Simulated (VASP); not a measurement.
# Si3N4 (P31c) in VASP: single point with PBEsol

Aim: the single point of Si3N4 with PBEsol.

Program: VASP 6.6.1. These are calculated values, not measurements. Logs are shortened: lines on timing, memory, paths and dates and some standing lists are left out, and cuts for length are marked.

**1. The cell of the first run**

It takes space group P31c (No. 159, trigonal). Conventional cell: a = 7.771 Å, b = 7.771 Å, c = 5.633 Å, α = 90.00°, β = 90.00°, γ = 120.00°. Si (site symmetry 1) has 4 N at 1.73 to 1.75 Å within 2.3 Å. Si (site symmetry 1) has 4 N at 1.73 to 1.74 Å within 2.3 Å. Within 2.3 Å of N (site symmetry 1) lie 3 Si at 1.74 to 1.75 Å. N (site symmetry 3) has 3 Si at 1.73 Å within 2.3 Å. N (site symmetry 1) has 3 Si at 1.73 to 1.75 Å within 2.3 Å. N (site symmetry 3) has 3 Si at 1.73 Å within 2.3 Å.

**2. Single point, PBEsol**

INCAR reads:

```
ALGO = Fast ; EDIFF = 1E-6
ENCUT = 520 ; GGA = PS
ISIF = 2 ; ISMEAR = 0
LASPH = T ; LCHARG = F
LREAL = Auto ; LWAVE = F
NBANDS = 84 ; NELM = 100
PREC = Accurate ; SIGMA = 0.02
```

KPOINTS reads:

```
k-points
0
Gamma
  6 6 4
```

POSCAR reads:

```
Si3N4
1.0
    7.7712327430      0.0000000000      0.0000000000
   -3.8856163715      6.7300849742      0.0000000000
    0.0000000000      0.0000000000      5.6334481312
Si N
12 16
Direct
    0.0825020043      0.5707627296      0.1961761200
    0.4882607253      0.9174979957      0.1961761200
    0.9140818231      0.1675216591      0.9887804381
    0.5707627296      0.0825020043      0.6961761200
    0.0859181769      0.2534398360      0.4887804381
    0.1675216591      0.9140818231      0.4887804381
    0.4292372704      0.5117392747      0.1961761200
    0.7465601640      0.8324783409      0.4887804381
    0.9174979957      0.4882607253      0.6961761200
    0.5117392747      0.4292372704      0.6961761200
    0.8324783409      0.7465601640      0.9887804381
    0.2534398360      0.0859181769      0.9887804381
    0.3442414741      0.3895063598      0.4688977713
    0.0452648857      0.6557585259      0.4688977713
    0.3895063598      0.3442414741      0.9688977713
    0.6104936402      0.9547351143      0.4688977713
    0.0000000000      0.0000000000      0.9895832154
    0.9960610739      0.3151285645      0.7351037071
    0.0000000000      0.0000000000      0.4895832154
    0.6666666667      0.3333333333      0.6396703550
    0.6809325094      0.6848714355      0.2351037071
    0.6557585259      0.0452648857      0.9688977713
    0.9547351143      0.6104936402      0.9688977713
    0.3333333333      0.6666666667      0.1396703550
    0.0039389261      0.3190674906      0.2351037071
    0.3190674906      0.0039389261      0.7351037071
    0.6848714355      0.6809325094      0.7351037071
    0.3151285645      0.9960610739      0.2351037071
```

Potentials or basis: VASP PAW PBE potentials, release 64 (Si, N).

Run with:

```console
$ cat potpaw_PBE.64/Si/POTCAR potpaw_PBE.64/N/POTCAR > POTCAR
$ mpirun -np 1 vasp_std > vasp.out
```

OUTCAR:

```text
EDIFF = 1E-6
   ENCUT = 520
   GGA = PS
   ISIF = 2
   ISMEAR = 0
   LASPH = T
   LREAL = Auto
   NELM = 100
   PREC = Accurate

 ion  position               nearest neighbor table
   1  0.083  0.571  0.196-  24 1.73  23 1.74  25 1.75  14 1.75   6 2.92   7 2.95   2 2.95   3 2.97
                             5 2.98   9 3.03   9 3.03  11 3.11
   2  0.488  0.917  0.196-  24 1.73  22 1.74  28 1.75  16 1.75   8 2.92   1 2.95   7 2.95  12 2.97
                             6 2.98   4 3.03   4 3.03   3 3.11
   3  0.914  0.168  0.989-  25 1.73  17 1.73  18 1.74  22 1.74   4 2.92   1 2.97   9 2.98  12 3.00
                            11 3.00   5 3.04   5 3.04   2 3.11
   4  0.571  0.083  0.696-  20 1.73  16 1.74  26 1.75  22 1.75   3 2.92  10 2.95   9 2.95   6 2.97
                            12 2.98   2 3.03   2 3.03   8 3.11
   5  0.086  0.253  0.489-  18 1.73  19 1.73  25 1.74  13 1.74   7 2.92   9 2.97   1 2.98   6 3.00
                             8 3.00   3 3.04   3 3.04  10 3.11
   6  0.168  0.914  0.489-  26 1.73  19 1.73  28 1.74  14 1.74   1 2.92   4 2.97   2 2.98   8 3.00
                             5 3.00  12 3.04  12 3.04   9 3.11
   7  0.429  0.512  0.196-  24 1.73  15 1.74  21 1.75  13 1.75   5 2.92   1 2.95   2 2.95  11 2.97
                             8 2.98  10 3.03  10 3.03  12 3.11
   8  0.747  0.832  0.489-  27 1.73  19 1.73  21 1.74  16 1.74   2 2.92  10 2.97   7 2.98   6 3.00
                             5 3.00  11 3.04  11 3.04   4 3.11
   9  0.917  0.488  0.696-  20 1.73  14 1.74  18 1.75  23 1.75  11 2.92  10 2.95   4 2.95   5 2.97
[... 9 lines left out ...]
  15  0.390  0.344  0.969-   7 1.74  12 1.74  10 1.75
  16  0.610  0.955  0.469-   4 1.74   8 1.74   2 1.75
  17  0.000  0.000  0.990-  12 1.73   3 1.73  11 1.73
  18  0.996  0.315  0.735-   5 1.73   3 1.74   9 1.75
[... 8 lines left out ...]
  27  0.685  0.681  0.735-   8 1.73  11 1.74  10 1.75
  28  0.315  0.996  0.235-  12 1.73   6 1.74   2 1.75

  LATTYP: Found a hexagonal cell.
 ALAT       =     7.7712327430
 C/A-ratio  =     0.7249104894

  Lattice vectors:

 A1 = (   7.7712327430,   0.0000000000,   0.0000000000)
 A2 = (  -3.8856163715,   6.7300849742,   0.0000000000)
 A3 = (   0.0000000000,   0.0000000000,   5.6334481312)

Analysis of symmetry for initial positions (statically):
=====================================================================
 Subroutine PRICEL returns:
 Original cell was already a primitive cell.

 Routine SETGRP: Setting up the symmetry group for a
 hexagonal supercell.

 Subroutine GETGRP returns: Found  6 space group operations
 (whereof  3 operations were pure point group operations)
 out of a pool of 24 trial point group operations.

The static configuration has the point symmetry C_3 .
 The point group associated with its full space group is C_3v.

Analysis of symmetry for dynamics (positions and initial velocities):
=====================================================================
 Subroutine PRICEL returns:
 Original cell was already a primitive cell.

 Routine SETGRP: Setting up the symmetry group for a
 hexagonal supercell.

 Subroutine GETGRP returns: Found  6 space group operations
 (whereof  3 operations were pure point group operations)
 out of a pool of 24 trial point group operations.

The dynamic configuration has the point symmetry C_3 .
 The point group associated with its full space group is C_3v.

 Subroutine INISYM returns: Found  6 space group operations
 (whereof  3 operations are pure point group operations),
 and found     1 'primitive' translations

----------------------------------------------------------------------------------------

                                     Primitive cell

  volume of cell :     294.6353

  direct lattice vectors                    reciprocal lattice vectors
     7.771232743  0.000000000  0.000000000     0.128679713  0.074293267  0.000000000
    -3.885616371  6.730084974  0.000000000     0.000000000  0.148586534  0.000000000
     0.000000000  0.000000000  5.633448131     0.000000000  0.000000000  0.177511176

  length of vectors
     7.771232743  7.771232743  5.633448131     0.148586534  0.148586534  0.177511176

  position of ions in fractional coordinates (direct lattice)
     0.082502004  0.570762730  0.196176120
     0.488260725  0.917497996  0.196176120
     0.914081823  0.167521659  0.988780438
     0.570762730  0.082502004  0.696176120
     0.085918177  0.253439836  0.488780438
     0.167521659  0.914081823  0.488780438
[... 20 lines left out ...]
     0.684871435  0.680932509  0.735103707
     0.315128565  0.996061074  0.235103707

  ion indices of the primitive-cell ions
   primitive index   ion index
                 1           1
                 2           2
                 3           3
                 4           4
                 5           5
                 6           6
[... 20 lines left out ...]
                27          27
                28          28

----------------------------------------------------------------------------------------

 KPOINTS: k-points

Automatic generation of k-mesh.
 Grid dimensions read from file:
 generate k-points for:    6    6    4

 Generating k-lattice:

  Cartesian coordinates                     Fractional coordinates (reciprocal lattice)
     0.021446619  0.012382211  0.000000000     0.166666667  0.000000000  0.000000000
     0.000000000  0.024764422  0.000000000     0.000000000  0.166666667  0.000000000
     0.000000000  0.000000000  0.044377794     0.000000000  0.000000000  0.250000000

  Length of vectors
     0.024764422  0.024764422  0.044377794

  Shift w.r.t. Gamma in fractional coordinates (k-lattice)
     0.000000000  0.000000000  0.000000000

 Subroutine IBZKPT returns following result:
 ===========================================

 Found     24 irreducible k-points:

 Following reciprocal coordinates:
            Coordinates               Weight
  0.000000  0.000000  0.000000      1.000000
  0.166667  0.000000  0.000000      6.000000
  0.333333  0.000000  0.000000      6.000000
  0.500000  0.000000  0.000000      3.000000
  0.166667  0.166667  0.000000      6.000000
  0.333333  0.166667  0.000000     12.000000
[... 16 lines left out ...]
  0.333333  0.166667  0.500000     12.000000
  0.333333  0.333333  0.500000      2.000000
   k-points           NKPTS =     24   k-points in BZ     NKDIM =     24   number of bands    NBANDS=     84
   number of dos      NEDOS =    301   number of ions     NIONS =     28
   total plane-waves  NPLWV = 151200
   dimension x,y,z NGX =    60 NGY =   60 NGZ =   42
   dimension x,y,z NGXF=   120 NGYF=  120 NGZF=   84
   ions per type =              12  16
   NGX,Y,Z   is equivalent  to a cutoff of  12.84, 12.84, 12.39 a.u.
   NGXF,Y,Z  is equivalent  to a cutoff of  25.67, 25.67, 24.79 a.u.
 SYSTEM =  unknown system
   PREC   = accura    normal or accurate (medium, high low for compatibility)
   ISTART =      0    job   : 0-new  1-cont  2-samecut
   ICHARG =      2    charge: 1-file 2-atom 10-const
   ISPIN  =      1    spin polarized calculation?
   LNONCOLLINEAR =      F non collinear calculations
   LSORBIT =      F    spin-orbit coupling
   LASPH  =      T    aspherical Exc in radial PAW
   ENCUT  =  520.0 eV  38.22 Ry    6.18 a.u.  14.45 14.45 10.47*2*pi/ulx,y,z
   NELM   =    100;   NELMIN=  2; NELMDL= -5     # of ELM steps
   EDIFF  = 0.1E-05   stopping-criterion for ELM
   LREAL  =      T    real-space projection
   EDIFFG = 0.1E-04   stopping-criterion for IOM
   NSW    =      0    number of steps for IOM
   IBRION =     -1    ionic relax: 0-MD 1-quasi-New 2-CG
   NFREE  =      0    steps in history (QN), initial steepest desc. (CG)
   ISIF   =      2    stress and relaxation
   ISYM   =      2    0-nonsym 1-usesym 2-fastsym
   POTIM  = 0.5000    time-step for ionic-motion
   TEBEG  =    0.0;   TEEND  =   0.0 temperature during run
   PSTRESS=    0.0 pullay stress
   NELECT =     128.0000    total number of electrons
   NUPDOWN=      -1.0000    fix difference up-down
   EMIN   =  10.00;   EMAX   =-10.00  energy-range for DOS
   EFERMI =   0.00;   METHOD = LEGACY
   ISMEAR =     0;   SIGMA  =   0.02  broadening in eV -4-tet -1-fermi 0-gaus
   EFERMI_NEDOS =   21; number of points for ismear=-14 and -15
   IALGO  =     68    algorithm
   IMIX   =      4    mixing-type and parameters
     AMIX     =   0.40;   BMIX     =  1.00
     AMIX_MAG =   1.60;   BMIX_MAG =  1.00
  volume/ion in A,a.u.               =      10.52        71.01
  Fermi-wavevector in a.u.,A,eV,Ry     =   1.239890  2.343053 20.916614  1.537328
  Thomas-Fermi vector in A             =   2.374354
   LORBIT       =      0    0 simple, 1 ext, 2 COOP (PROOUT), +10 PAW based schemes
   GGA     = PS    functional components
   LHFCALC =     F    Hartree Fock is set to
   AEXX    =    0.0000 exact exchange contribution
   IVDW    =     0    specifies the selected vdW correction
   LEPSILON=     F    determine dielectric tensor
   LRPA    =     F    only Hartree local field effects (RPA)
 non-spin polarized calculation
 RMM-DIIS sequential band-by-band and
 Gauss-broadening in eV      SIGMA  =   0.02
  energy-cutoff  :      520.00
  volume of cell :      294.64
 maximum number of plane-waves:      7976
 NGX is ok and might be reduce to    60
   NGX = 29   NGY = 29   NGZ = 21

 number of electron     128.0000002 magnetization

 Free energy of the ion-electron system (eV)
  ---------------------------------------------------
  ext. energy  EPLUGINS =         0.00000000
  ---------------------------------------------------
  free energy    TOTEN  =      -240.76503459 eV

  energy without entropy =     -240.76503459  energy(sigma->0) =     -240.76503459

 E-fermi :   6.4190     XC(G=0): -10.9594

 val. band max:        6.3331704845   @ k =   0.3333   0.3333   0.0000
 cond. band min:      10.8767070001   @ k =   0.0000   0.0000   0.0000
 fundamental gap:      4.5435365156
 Fermi energy:         6.4189998642

 k-point     1 :       0.0000    0.0000    0.0000
  band No.  band energies     occupation
      1     -11.6949      2.00000
      2     -10.1067      2.00000
      3     -10.1067      2.00000
      4      -9.6500      2.00000
      5      -9.6500      2.00000
      6      -9.5999      2.00000
[... 1885 lines left out ...]
     75      13.1229      0.00000
     76      13.3875      0.00000
 [bands above 76 left out]

------------------------ aborting loop because EDIFF is reached ----------------------------------------

  FORCE on cell =-STRESS in cart. coord.  units (eV):
  Direction    XX          YY          ZZ          XY          YZ          ZX
  --------------------------------------------------------------------------------------
  -------------------------------------------------------------------------------------
  Total        0.3991508      0.3991508      0.3138886      0.0000000      0.0000000      0.0000000
  in kB        2.1705154      2.1705154      1.7068739      0.0000000      0.0000000      0.0000000
  external PRESSURE =       2.0159682 kB  Pullay stress =       0.0000000 kB

 VOLUME and BASIS-vectors are now :
 -----------------------------------------------------------------------------
  energy-cutoff  :      520.00
  volume of cell :      294.64
      direct lattice vectors                 reciprocal lattice vectors
     7.771232743  0.000000000  0.000000000     0.128679713  0.074293267  0.000000000
    -3.885616371  6.730084974  0.000000000     0.000000000  0.148586534  0.000000000
     0.000000000  0.000000000  5.633448131     0.000000000  0.000000000  0.177511176

 POSITION                                       TOTAL-FORCE (eV/Angst)
 -----------------------------------------------------------------------------------
     -1.57662      3.84128      1.10515        -0.011508     -0.002509     -0.006040
      0.22934      6.17484      1.10515         0.003581      0.011221     -0.006040
      6.45262      1.12744      5.57024         0.002374      0.000490      0.001601
      4.11496      0.55525      3.92187         0.003581     -0.011221     -0.006040
     -0.31708      1.70567      2.75352        -0.001611     -0.001811      0.001601
     -2.24992      6.15185      2.75352        -0.000762      0.002301      0.001601
[... 20 lines left out ...]
      2.67645      4.58273      4.14117         0.000736      0.002777      0.001589
     -1.42137      6.70358      1.32444        -0.002773      0.000751      0.001589
 -----------------------------------------------------------------------------------
    total drift:                               -0.000001     -0.000002      0.001968

  FREE ENERGIE OF THE ION-ELECTRON SYSTEM (eV)
  ---------------------------------------------------
  free  energy   TOTEN  =      -240.7650345888 eV

  energy  without entropy=     -240.7650345888  energy(sigma->0) =     -240.76503459
```

It took 11 min on 1 thread of AMD EPYC 9R45 (Zen 5), shared host; peak memory 0.56 GiB.

What came out:

| Quantity | Value |
| --- | --- |
| Free energy | -240.7650 eV |
| Pressure | 0.2 GPa |
| Largest force | 0.013 eV/Å |
| Band gap on the k mesh | 4.54 eV (least direct gap 4.61 eV) |

Forces on the atoms (eV/Å):
```
Si  -0.012 -0.003 -0.006
Si   0.004  0.011 -0.006
Si   0.002  0.000  0.002
Si   0.004 -0.011 -0.006
Si  -0.002 -0.002  0.002
Si  -0.001  0.002  0.002
Si   0.008 -0.009 -0.006
Si   0.002  0.000  0.002
Si   0.008  0.009 -0.006
Si  -0.012  0.003 -0.006
Si  -0.002  0.002  0.002
Si  -0.001 -0.002  0.002
N    0.002 -0.002  0.004
N   -0.003  0.000  0.004
N   -0.003  0.000  0.004
N    0.001  0.003  0.004
N    0.000  0.000  0.001
N    0.002 -0.002  0.002
N    0.000  0.000  0.001
N    0.000  0.000 -0.004
N    0.002  0.002  0.002
N    0.001 -0.003  0.004
N    0.002  0.002  0.004
N    0.000  0.000 -0.004
N    0.001 -0.003  0.002
N   -0.003 -0.001  0.002
N    0.001  0.003  0.002
N   -0.003  0.001  0.002
```

Caveat: the PAW data sets were made with another functional, which shifts forces and pressure a little. A k mesh can miss the band edges.
